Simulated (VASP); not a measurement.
# Hf3H in VASP: relaxation of the atoms with PBE

Aim: the relaxation of the atoms of Hf3H with PBE.

Everything below comes from runs of VASP 6.6.1. Logs are shortened: lines on timing, memory, paths and dates and some standing lists are left out, and cuts for length are marked.

**1. The cell of the first run**

The cell holds a slab with vacuum, 4 atoms: a = 3.070 Å, b = 3.070 Å, c = 20.281 Å, α = 90.00°, β = 90.00°, γ = 109.47°.

**2. Relaxation of the atoms, PBE**

The input, INCAR:

```
SYSTEM = Hf3H
PREC     = Accurate       ! precision mode
ENCUT    = 520            ! plane-wave cutoff, eV
EDIFF    = 1E-6           ! SCF threshold, eV
ISMEAR   = 0              ! smearing method
SIGMA    = 0.1            ! smearing width, eV
LREAL    = .False.        ! projectors in reciprocal space
LASPH    = .True.         ! aspherical terms in the spheres
NELM     = 80             ! most SCF steps
ALGO     = Normal         ! electronic algorithm
ISIF     = 2              ! what is computed and relaxed
LWAVE    = .False.        ! write WAVECAR
LCHARG   = .False.        ! write CHGCAR
LDIPOL   = .True.       
IDIPOL   = 3            
DIPOL    = 0.5 0.5 0.355
GGA      = PE             ! functional
IBRION   = 2              ! ionic algorithm
NSW      = 36             ! ionic steps
EDIFFG   = -0.025         ! ionic threshold
```

The input, KPOINTS:

```
regular mesh
0
Gamma
  9 9 1
  0 0 0
```

The input, POSCAR:

```
Hf3H
1.0
    3.0697355021      0.0000000000      0.0000000000
   -1.0232451674      2.8941743867      0.0000000000
    0.0000000000      0.0000000000     20.2814081478
Hf H
3 1
Selective dynamics
Direct
    0.5000000000      0.5000000000      0.1972249644  F F F
    0.0000000000      0.0000000000      0.3153436029  F F F
    0.5000000000      0.5000000000      0.4329782273  F F F
    1.0000000000      1.0000000000      0.4759453037  F F T
```

Potentials or basis: VASP PAW PBE potentials, release 64 (Hf_pv, H).

The run is started by

```bash
$ cat potpaw_PBE.64/Hf_pv/POTCAR potpaw_PBE.64/H/POTCAR > POTCAR
$ mpirun -np 1 vasp_std > vasp.out
```

OUTCAR:

```text
SYSTEM = Hf3H
   PREC = Accurate
   ENCUT = 520
   EDIFF = 1E-6
   ISMEAR = 0
   LREAL = .False.
   LASPH = .True.
   NELM = 80
   ISIF = 2
   GGA = PE
   IBRION = 2
   NSW = 36
   EDIFFG = -0.025

 ion  position               nearest neighbor table
   1  0.500  0.500  0.197-   2 2.98   2 2.98   2 3.47   2 3.47
   2  0.000  0.000  0.315-   3 2.97   3 2.97   1 2.98   1 2.98   3 3.46   3 3.46   1 3.47   1 3.47

   3  0.500  0.500  0.433-   4 1.97   4 1.97   2 2.97   2 2.97   2 3.46   2 3.46
   4  0.000  0.000  0.476-   3 1.97   3 1.97

  LATTYP: Found a base centered orthorhombic cell.
 ALAT       =     3.5446252370
 B/A-ratio  =     1.4142135624
 C/A-ratio  =     5.7217355268

  Lattice vectors:

 A1 = (   3.0697355021,   0.0000000000,   0.0000000000)
 A2 = (  -1.0232451674,   2.8941743867,   0.0000000000)
 A3 = (   0.0000000000,   0.0000000000,  20.2814081478)

Analysis of symmetry for initial positions (statically):
=====================================================================
 Subroutine PRICEL returns:
 Original cell was already a primitive cell.

 Routine SETGRP: Setting up the symmetry group for a
 base centered orthorhombic supercell.

 Subroutine GETGRP returns: Found  4 space group operations
 (whereof  4 operations were pure point group operations)
 out of a pool of  8 trial point group operations.

The static configuration has the point symmetry C_2v.

Analysis of symmetry for dynamics (positions and initial velocities):
=====================================================================
 Subroutine PRICEL returns:
 Original cell was already a primitive cell.

 Routine SETGRP: Setting up the symmetry group for a
 base centered orthorhombic supercell.

 Subroutine GETGRP returns: Found  4 space group operations
 (whereof  4 operations were pure point group operations)
 out of a pool of  8 trial point group operations.

The dynamic configuration has the point symmetry C_2v.

[... 146 lines left out ...]
 conjugate gradient relaxation of ions
 non-spin polarized calculation
 Gauss-broadening in eV      SIGMA  =   0.10
  energy-cutoff  :      520.00
  volume of cell :      180.19
 maximum number of plane-waves:      4883
   NGX = 11   NGY = 11   NGZ = 75

--------------------------------------- Ionic step        1  -------------------------------------------

 number of electron      31.0000002 magnetization

 Free energy of the ion-electron system (eV)
  ---------------------------------------------------
  ext. energy  EPLUGINS =         0.00000000
  ---------------------------------------------------
  free energy    TOTEN  =       -31.54154684 eV

  energy without entropy =      -31.51381269  energy(sigma->0) =      -31.52767977

------------------------ aborting loop because EDIFF is reached ----------------------------------------

  FORCE on cell =-STRESS in cart. coord.  units (eV):
  Direction    XX          YY          ZZ          XY          YZ          ZX
  --------------------------------------------------------------------------------------
  -------------------------------------------------------------------------------------
  Total       -1.7969996     -0.7682817      1.2849910      1.4548269      0.0000000      0.0000000
  in kB      -15.9784561     -6.8313623     11.4258074     12.9359442      0.0000000      0.0000000
  external PRESSURE =      -3.7946703 kB  Pullay stress =       0.0000000 kB
[... 103 lines left out ...]
 number of electron      31.0000002 magnetization

------------------------ aborting loop because EDIFF is reached ----------------------------------------

 vacuum level on the upper side and lower side of the slab       (xc-potential included)        -0.290        -0.139

  FORCE on cell =-STRESS in cart. coord.  units (eV):
  Direction    XX          YY          ZZ          XY          YZ          ZX
  --------------------------------------------------------------------------------------
  -------------------------------------------------------------------------------------
  Total       -2.1996952     -1.7287450      0.5778547      0.6660243      0.0000000      0.0000000
  in kB      -19.5591214    -15.3715531      5.1381347      5.9221158      0.0000000      0.0000000
  external PRESSURE =      -9.9308466 kB  Pullay stress =       0.0000000 kB
[... 19 lines left out ...]
  FREE ENERGIE OF THE ION-ELECTRON SYSTEM (eV)
  ---------------------------------------------------
  free  energy   TOTEN  =       -31.5891271731 eV

  energy  without entropy=      -31.5607409913  energy(sigma->0) =      -31.57493408

 dipolmoment           0.000000      0.000000      0.003169 electrons x Angstroem

--------------------------------------- Ionic step        5  -------------------------------------------

 number of electron      31.0000002 magnetization

 dipolmoment           0.000000      0.000000     -0.014019 electrons x Angstroem

 Free energy of the ion-electron system (eV)
  ---------------------------------------------------
  ext. energy  EPLUGINS =         0.00000000
  ---------------------------------------------------
  free energy    TOTEN  =       -31.59469734 eV

  energy without entropy =      -31.56630043  energy(sigma->0) =      -31.58049888

 E-fermi :  -0.5850     XC(G=0):  -5.1974

 val. band max:       -0.5965169732   @ k =   0.4444   0.3333   0.0000
 cond. band min:      -0.5831276404   @ k =   0.2222   0.0000   0.0000
 fundamental gap:      0.0133893327
 Fermi energy:        -0.5849502970

 k-point     1 :       0.0000    0.0000    0.0000
  band No.  band energies     occupation
      1     -31.4307      2.00000
      2     -31.2789      2.00000
      3     -30.9188      2.00000
      4     -30.8891      2.00000
      5     -30.7729      2.00000
      6     -30.7697      2.00000
[... 505 lines left out ...]
      6     -31.1601      2.00000
[... 11 lines left out ...]
     18       1.1295      0.00000
     19       1.3517      0.00000

 [... further k-points ...]

------------------------ aborting loop because EDIFF is reached ----------------------------------------

 vacuum level on the upper side and lower side of the slab       (xc-potential included)        -0.154         0.124

  FORCE on cell =-STRESS in cart. coord.  units (eV):
  Direction    XX          YY          ZZ          XY          YZ          ZX
  --------------------------------------------------------------------------------------
  -------------------------------------------------------------------------------------
  Total       -2.1234891     -1.5365404      0.8012718      0.8300708      0.0000000      0.0000000
  in kB      -18.8815164    -13.6625202      7.1247013      7.3807752      0.0000000      0.0000000
  external PRESSURE =      -8.4731118 kB  Pullay stress =       0.0000000 kB
[... 19 lines left out ...]
  FREE ENERGIE OF THE ION-ELECTRON SYSTEM (eV)
  ---------------------------------------------------
  free  energy   TOTEN  =       -31.5946973354 eV

  energy  without entropy=      -31.5663004342  energy(sigma->0) =      -31.58049888

 reached required accuracy - stopping structural energy minimisation

 vacuum level on the upper side and lower side of the slab         3.300         3.588
```

OSZICAR:

```text
N       E                     dE             d eps       ncg     rms          rms(c)
DAV:   1     0.968617388842E+02    0.96862E+02   -0.17043E+04  1382   0.132E+03
DAV:   2    -0.273393668946E+02   -0.12420E+03   -0.11998E+03  1220   0.266E+02
DAV:   3    -0.345540298178E+02   -0.72147E+01   -0.68145E+01  1226   0.476E+01
DAV:   4    -0.349243190792E+02   -0.37029E+00   -0.33779E+00  1395   0.905E+00
[... 102 lines left out ...]
DAV:   6    -0.315948361392E+02   -0.93963E-04   -0.36116E-04  1272   0.110E-01    0.226E-01
DAV:   7    -0.315947580657E+02    0.78074E-04   -0.11231E-03  1325   0.164E-01    0.144E-01
DAV:   8    -0.315946966412E+02    0.61424E-04   -0.13838E-04  1312   0.729E-02    0.260E-02
DAV:   9    -0.315946965327E+02    0.10855E-06   -0.14896E-05  1329   0.240E-02    0.984E-03
DAV:  10    -0.315946973354E+02   -0.80275E-06   -0.12436E-06   693   0.798E-03
   5 F= -.31594697E+02 E0= -.31580499E+02  d E =-.531505E-01
```

It took 9.2 min on 1 thread of Intel Xeon (Emerald Rapids), shared host; peak memory 0.35 GiB.

What came out:

```
Free energy               : -31.5947 eV
Energy gained by relaxing : 13.3 meV/atom
Ionic steps               : 5
Band gap on the k mesh    : zero (an odd number of electrons rules out a gap without spin polarisation)
```

The path:
```csv
step,energy change (eV),largest force on free atoms (eV/Å),pressure (GPa)
1,0.0000,0.5320,-0.38
2,-0.0128,0.4601,-0.42
3,-0.0410,0.2637,-0.63
4,-0.0476,0.1799,-0.99
5,-0.0532,0.0008,-0.85
```

Final structure:
```
CELL_PARAMETERS angstrom
3.06974 0.00000 0.00000
-1.02325 2.89417 0.00000
0.00000 0.00000 20.28141
ATOMIC_POSITIONS crystal
Hf 0.50000 0.50000 0.19723
Hf 0.00000 0.00000 0.31534
Hf 0.50000 0.50000 0.43298
H 0.00000 0.00000 0.48552
```

Levels at points of the mesh, in eV from the Fermi level:
| k point | band 14 | band 15 | band 16 | band 17 | band 18 | band 19 |
| --- | --- | --- | --- | --- | --- | --- |
| (0.00, 0.00, 0.00) | -0.50 | 0.01 | 0.12 | 0.90 | 1.27 | 1.50 |

Caveat: spin-orbit coupling is left out, which moves the levels of the heavy elements.
